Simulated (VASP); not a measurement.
# ZrO2 (Fm-3m) in VASP: further runs, part 2 of 2

VASP 6.6.1. Earlier steps stand in the parts before.

### 3 Single point, PBEsol

Input file INCAR:

```
PREC = Accurate
ENCUT = 600
EDIFF = 1E-6
ISMEAR = 0
SIGMA = 0.02
LREAL = F
LASPH = T
NELM = 120
ALGO = Normal
ISIF = 2
LWAVE = F
LCHARG = F
GGA = PS
NBANDS = 19
GGA_COMPAT = F
```

Input file KPOINTS:

```
Automatic mesh
0
Gamma
  8 8 8
```

Input file POSCAR:

```
ZrO2
1.0
    0.0000000000      2.5321771501      2.5321771501
    2.5321771501      0.0000000000      2.5321771501
    2.5321771501      2.5321771501      0.0000000000
Zr O
1 2
Direct
    0.0000000000      0.0000000000      0.0000000000
    0.2500000000      0.2500000000      0.2500000000
    0.7500000000      0.7500000000      0.7500000000
```

Potentials or basis: VASP PAW PBE potentials, release 64 (Zr_sv, O).

Command:

```console
> cat potpaw_PBE.64/Zr_sv/POTCAR potpaw_PBE.64/O/POTCAR > POTCAR
> mpirun -np 1 vasp_std > vasp.out
```

OUTCAR:

```text
PREC = Accurate
   ENCUT = 600
   EDIFF = 1E-6
   ISMEAR = 0
   LREAL = F
   LASPH = T
   NELM = 120
   ISIF = 2
   GGA = PS

 ion  position               nearest neighbor table
   1  0.000  0.000  0.000-   3 2.19   3 2.19   3 2.19   2 2.19   3 2.19   2 2.19   2 2.19   2 2.19

   2  0.250  0.250  0.250-   1 2.19   1 2.19   1 2.19   1 2.19
   3  0.750  0.750  0.750-   1 2.19   1 2.19   1 2.19   1 2.19

  LATTYP: Found a face centered cubic cell.
 ALAT       =     5.0643543002

  Lattice vectors:

 A1 = (   0.0000000000,   2.5321771501,   2.5321771501)
 A2 = (   2.5321771501,   0.0000000000,   2.5321771501)
 A3 = (   2.5321771501,   2.5321771501,   0.0000000000)

Analysis of symmetry for initial positions (statically):
=====================================================================
 Subroutine PRICEL returns:
 Original cell was already a primitive cell.

 Routine SETGRP: Setting up the symmetry group for a
 face centered cubic supercell.

 Subroutine GETGRP returns: Found 48 space group operations
 (whereof 48 operations were pure point group operations)
 out of a pool of 48 trial point group operations.

The static configuration has the point symmetry O_h .

Analysis of symmetry for dynamics (positions and initial velocities):
=====================================================================
 Subroutine PRICEL returns:
 Original cell was already a primitive cell.

 Routine SETGRP: Setting up the symmetry group for a
 face centered cubic supercell.

 Subroutine GETGRP returns: Found 48 space group operations
 (whereof 48 operations were pure point group operations)
 out of a pool of 48 trial point group operations.

The dynamic configuration has the point symmetry O_h .

 Subroutine INISYM returns: Found 48 space group operations
 (whereof 48 operations are pure point group operations),
 and found     1 'primitive' translations

----------------------------------------------------------------------------------------

                                     Primitive cell

  volume of cell :      32.4722

  direct lattice vectors                    reciprocal lattice vectors
     0.000000000  2.532177150  2.532177150    -0.197458539  0.197458539  0.197458539
     2.532177150  0.000000000  2.532177150     0.197458539 -0.197458539  0.197458539
     2.532177150  2.532177150  0.000000000     0.197458539  0.197458539 -0.197458539

  length of vectors
     3.581039268  3.581039268  3.581039268     0.342008222  0.342008222  0.342008222

  position of ions in fractional coordinates (direct lattice)
     0.000000000  0.000000000  0.000000000
     0.250000000  0.250000000  0.250000000
     0.750000000  0.750000000  0.750000000

  ion indices of the primitive-cell ions
   primitive index   ion index
                 1           1
                 2           2
                 3           3

----------------------------------------------------------------------------------------

 KPOINTS: Automatic mesh

Automatic generation of k-mesh.
 Grid dimensions read from file:
 generate k-points for:    8    8    8

 Generating k-lattice:

  Cartesian coordinates                     Fractional coordinates (reciprocal lattice)
    -0.024682317  0.024682317  0.024682317     0.125000000  0.000000000  0.000000000
     0.024682317 -0.024682317  0.024682317     0.000000000  0.125000000  0.000000000
     0.024682317  0.024682317 -0.024682317     0.000000000  0.000000000  0.125000000

  Length of vectors
     0.042751028  0.042751028  0.042751028

  Shift w.r.t. Gamma in fractional coordinates (k-lattice)
     0.000000000  0.000000000  0.000000000

 Subroutine IBZKPT returns following result:
 ===========================================

 Found     29 irreducible k-points:

 Following reciprocal coordinates:
            Coordinates               Weight
  0.000000  0.000000  0.000000      1.000000
  0.125000  0.000000  0.000000      8.000000
  0.250000  0.000000  0.000000      8.000000
  0.375000  0.000000  0.000000      8.000000
  0.500000  0.000000  0.000000      4.000000
  0.125000  0.125000  0.000000      6.000000
[... 16 lines left out ...]
  0.500000  0.250000  0.125000     48.000000
 -0.375000  0.250000  0.125000     24.000000
 [... further k-points ...]
   k-points           NKPTS =     29   k-points in BZ     NKDIM =     29   number of bands    NBANDS=     19
   number of dos      NEDOS =    301   number of ions     NIONS =      3
   total plane-waves  NPLWV =  27000
   dimension x,y,z NGX =    30 NGY =   30 NGZ =   30
   dimension x,y,z NGXF=    60 NGYF=   60 NGZF=   60
   ions per type =               1   2
   NGX,Y,Z   is equivalent  to a cutoff of  13.93, 13.93, 13.93 a.u.
   NGXF,Y,Z  is equivalent  to a cutoff of  27.85, 27.85, 27.85 a.u.
 SYSTEM =  unknown system
   PREC   = accura    normal or accurate (medium, high low for compatibility)
   ISTART =      0    job   : 0-new  1-cont  2-samecut
   ICHARG =      2    charge: 1-file 2-atom 10-const
   ISPIN  =      1    spin polarized calculation?
   LNONCOLLINEAR =      F non collinear calculations
   LSORBIT =      F    spin-orbit coupling
   LASPH  =      T    aspherical Exc in radial PAW
   ENCUT  =  600.0 eV  44.10 Ry    6.64 a.u.   7.15  7.15  7.15*2*pi/ulx,y,z
   NELM   =    120;   NELMIN=  2; NELMDL= -5     # of ELM steps
   EDIFF  = 0.1E-05   stopping-criterion for ELM
   LREAL  =      F    real-space projection
   EDIFFG = 0.1E-04   stopping-criterion for IOM
   NSW    =      0    number of steps for IOM
   IBRION =     -1    ionic relax: 0-MD 1-quasi-New 2-CG
   NFREE  =      0    steps in history (QN), initial steepest desc. (CG)
   ISIF   =      2    stress and relaxation
   ISYM   =      2    0-nonsym 1-usesym 2-fastsym
   POTIM  = 0.5000    time-step for ionic-motion
   TEBEG  =    0.0;   TEEND  =   0.0 temperature during run
   PSTRESS=    0.0 pullay stress
   NELECT =      24.0000    total number of electrons
   NUPDOWN=      -1.0000    fix difference up-down
   EMIN   =  10.00;   EMAX   =-10.00  energy-range for DOS
   EFERMI =   0.00;   METHOD = LEGACY
   ISMEAR =     0;   SIGMA  =   0.02  broadening in eV -4-tet -1-fermi 0-gaus
   EFERMI_NEDOS =   21; number of points for ismear=-14 and -15
   IALGO  =     38    algorithm
   IMIX   =      4    mixing-type and parameters
     AMIX     =   0.40;   BMIX     =  1.00
     AMIX_MAG =   1.60;   BMIX_MAG =  1.00
  volume/ion in A,a.u.               =      10.82        73.04
  Fermi-wavevector in a.u.,A,eV,Ry     =   1.480157  2.797091 29.808531  2.190865
  Thomas-Fermi vector in A             =   2.594226
   LORBIT       =      0    0 simple, 1 ext, 2 COOP (PROOUT), +10 PAW based schemes
   GGA     = PS    functional components
   LHFCALC =     F    Hartree Fock is set to
   AEXX    =    0.0000 exact exchange contribution
   IVDW    =     0    specifies the selected vdW correction
   LEPSILON=     F    determine dielectric tensor
   LRPA    =     F    only Hartree local field effects (RPA)
 non-spin polarized calculation
 Gauss-broadening in eV      SIGMA  =   0.02
  energy-cutoff  :      600.00
  volume of cell :       32.47
 maximum number of plane-waves:      1106
 NGX is ok and might be reduce to    30
   NGX = 15   NGY = 15   NGZ = 15

 number of electron      23.9999997 magnetization

 Free energy of the ion-electron system (eV)
  ---------------------------------------------------
  ext. energy  EPLUGINS =         0.00000000
  ---------------------------------------------------
  free energy    TOTEN  =       -29.92924043 eV

  energy without entropy =      -29.92924043  energy(sigma->0) =      -29.92924043

 E-fermi :   7.5135     XC(G=0): -12.1385

 val. band max:        7.2593185160   @ k =   0.5000   0.5000   0.0000
 cond. band min:      10.5822183482   @ k =   0.0000   0.0000   0.0000
 fundamental gap:      3.3228998322
 Fermi energy:         7.5134823642

 k-point     1 :       0.0000    0.0000    0.0000
  band No.  band energies     occupation
      1     -40.6192      2.00000
      2     -18.4828      2.00000
      3     -18.4828      2.00000
      4     -18.4828      2.00000
      5     -10.9529      2.00000
      6      -8.2854      2.00000
[... 11 lines left out ...]
     18      16.8459      0.00000
     19      21.5445      0.00000
[... 489 lines left out ...]
      3     -18.7859      2.00000
      4     -18.6033      2.00000
      5      -9.5369      2.00000
      6      -8.8704      2.00000
[... 11 lines left out ...]
     18      17.8256      0.00000
     19      21.9105      0.00000

 [... further k-points ...]

------------------------ aborting loop because EDIFF is reached ----------------------------------------

  FORCE on cell =-STRESS in cart. coord.  units (eV):
  Direction    XX          YY          ZZ          XY          YZ          ZX
  --------------------------------------------------------------------------------------
  -------------------------------------------------------------------------------------
  Total        0.0404298      0.0404298      0.0404298     -0.0000000     -0.0000000      0.0000000
  in kB        1.9948040      1.9948040      1.9948040     -0.0000000     -0.0000000      0.0000000
  external PRESSURE =       1.9948040 kB  Pullay stress =       0.0000000 kB

 VOLUME and BASIS-vectors are now :
 -----------------------------------------------------------------------------
  energy-cutoff  :      600.00
  volume of cell :       32.47
      direct lattice vectors                 reciprocal lattice vectors
     0.000000000  2.532177150  2.532177150    -0.197458539  0.197458539  0.197458539
     2.532177150  0.000000000  2.532177150     0.197458539 -0.197458539  0.197458539
     2.532177150  2.532177150  0.000000000     0.197458539  0.197458539 -0.197458539

 POSITION                                       TOTAL-FORCE (eV/Angst)
 -----------------------------------------------------------------------------------
      0.00000      0.00000      0.00000        -0.000000      0.000000     -0.000000
      1.26609      1.26609      1.26609        -0.000000     -0.000000      0.000000
      3.79827      3.79827      3.79827         0.000000      0.000000     -0.000000
 -----------------------------------------------------------------------------------
    total drift:                                0.000000     -0.000000      0.000000

  FREE ENERGIE OF THE ION-ELECTRON SYSTEM (eV)
  ---------------------------------------------------
  free  energy   TOTEN  =       -29.9292404274 eV

  energy  without entropy=      -29.9292404274  energy(sigma->0) =      -29.92924043
```

OSZICAR:

```text
N       E                     dE             d eps       ncg     rms          rms(c)
DAV:   1     0.193975610767E+03    0.19398E+03   -0.15588E+04  1102   0.146E+03
DAV:   2    -0.259506608913E+02   -0.21993E+03   -0.21443E+03  1328   0.363E+02
DAV:   3    -0.354425603307E+02   -0.94919E+01   -0.94402E+01  1557   0.713E+01
DAV:   4    -0.357487419658E+02   -0.30618E+00   -0.30551E+00  1516   0.919E+00
DAV:   5    -0.357523488693E+02   -0.36069E-02   -0.36066E-02  1317   0.109E+00    0.252E+01
DAV:   6    -0.300731998855E+02    0.56791E+01   -0.20724E+01  1185   0.377E+01    0.926E+00
DAV:   7    -0.299790141069E+02    0.94186E-01   -0.91661E-01  1339   0.747E+00    0.728E+00
DAV:   8    -0.299482865630E+02    0.30728E-01   -0.36676E-01  1233   0.556E+00    0.306E+00
DAV:   9    -0.299287122047E+02    0.19574E-01   -0.61973E-02  1190   0.221E+00    0.410E-01
DAV:  10    -0.299294312164E+02   -0.71901E-03   -0.48866E-03  1351   0.678E-01    0.348E-01
DAV:  11    -0.299292305971E+02    0.20062E-03   -0.76648E-04  1183   0.280E-01    0.367E-02
DAV:  12    -0.299292467992E+02   -0.16202E-04   -0.57426E-05  1339   0.560E-02    0.535E-02
DAV:  13    -0.299292398634E+02    0.69358E-05   -0.21097E-05  1277   0.380E-02    0.499E-03
DAV:  14    -0.299292404274E+02   -0.56401E-06   -0.20830E-06  1251   0.150E-02
   1 F= -.29929240E+02 E0= -.29929240E+02  d E =-.481448E-74
```

stdout:

```text
POSCAR found type information on POSCAR ZrO
 POSCAR found :  2 types and       3 ions
 scaLAPACK will be used
 -----------------------------------------------------------------------------
|                                                                             |
|                                                                             |
|     You enforced a specific xc type in the INCAR file but a different       |
|     I HOPE YOU KNOW WHAT YOU ARE DOING!                                     |
|                                                                             |
 -----------------------------------------------------------------------------

 LDA part: xc-table for (Slater+PW92), standard interpolation
 POSCAR, INCAR and KPOINTS ok, starting setup
 FFT: planning ... GRIDC
 FFT: planning ... GRID_SOFT
 FFT: planning ... GRID
 WAVECAR not read
 entering main loop
```

It took 15 s on 1 thread of Intel Xeon 6975P-C (Granite Rapids), shared host; peak memory 0.17 GiB.

Results:

- Free energy: -29.9292 eV
- Pressure: 0.2 GPa
- Band gap on the k mesh: 3.32 eV (least direct gap 3.76 eV)

Levels at points of the mesh, in eV from the valence-band top:
```tsv
k point	band 9	band 10	band 11	band 12	band 13	band 14	band 15	band 16
(0.00, 0.00, 0.00)	-5.37	-0.55	-0.55	-0.55	3.32	3.32	6.48	9.59
(0.50, 0.00, 0.00)	-2.60	-2.52	-1.67	-1.67	4.00	4.00	6.23	8.64
(0.50, 0.50, 0.00)	-3.21	-1.55	-1.55	0.00	3.76	4.78	5.96	7.42
```

Caveat: the PAW data sets were made with another functional, which shifts forces and pressure a little. A k mesh can miss the band edges.
